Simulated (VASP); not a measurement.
A run of VASP 6.6.1 is set up as follows.

File INCAR:

```
SYSTEM = Te
  ALGO = Normal
  EDIFF = 1E-7
  ENCUT = 520
  GGA = PS
  ISIF = 2
  ISMEAR = 1
  LASPH = .True.
  LCHARG = .False.
  LREAL = .False.
  LWAVE = .False.
  NBANDS = 16
  NELM = 80
  PREC = Accurate
  SIGMA = 0.05
```

File KPOINTS:

```
k-points
0
Gamma
  5 5 4
  0 0 0
```

File POSCAR:

```
Te
1.0
    3.8202894285     -2.1482026000      0.0000000000
    3.8202894285      2.1482026000      0.0000000000
   -0.0942908673      0.0000000000      5.9760906531
Te
3
Direct
   -0.0009010000      0.0019210000      0.0052340000
    0.3110890000      0.3045200000      0.3383540000
    0.6963100000      0.6803800000      0.6625110000
```

Potentials or basis: VASP PAW PBE potentials, release 64 (Te).

Command:

```sh
$ cat potpaw_PBE.64/Te/POTCAR > POTCAR
$ mpirun -np 1 vasp_std > vasp.out
```

Task: Estimate the band gap on the k mesh.

Result: Zero (bands 9 and 10 overlap by 0.21 eV).

Task: What does it give for the largest force?

Result: 0.074 eV/Å.

Task: Predict the pressure.

Result: -1.8 GPa.

Forces on the atoms (eV/Å):
```
Te   0.056 -0.032 -0.003
Te  -0.021  0.054  0.047
Te  -0.035 -0.022 -0.044
```

Caveat: the PAW data sets were made with another functional, which shifts forces and pressure a little; spin-orbit coupling is left out, which moves the levels of the heavy elements.

Cost: the PBEsol single point behind this (3 atoms in its input) took 28 s (wall time) on one MPI rank of Intel Xeon 6975P-C (Granite Rapids). The host was shared with other jobs.
